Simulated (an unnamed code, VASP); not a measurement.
## One calculation of BP, two programs

```xyz
2
Lattice="0.0076 2.2690 2.2690 2.2690 0.0076 2.2690 2.2766 2.2766 0.0000" Properties=species:S:1:pos:R:3 pbc="T T T"
B     0.0000    0.0000    0.0000
P     1.1383    1.1383    1.1345
```

Alike in both runs: task single point; functional PBE; k mesh 8 × 8 × 8; occupations fermi-dirac, width 0.05 eV; no spin polarisation.

```csv
,VASP,unnamed code
version,VASP 6.6.1,unnamed code
potentials or method,"VASP PAW PBE potentials, release 64 (B, P), cutoff 500 eV","plane waves, PAW"
valence electrons in the cell,8,8
```

```csv
,VASP,unnamed code,unnamed code less VASP
pressure (GPa),0.9,1.1,+0.21
"traceless stress, the component that is largest in VASP (GPa)",-1.38,-1.37,+0.001
```

The unnamed code's warnings: stress scf threshold loose.
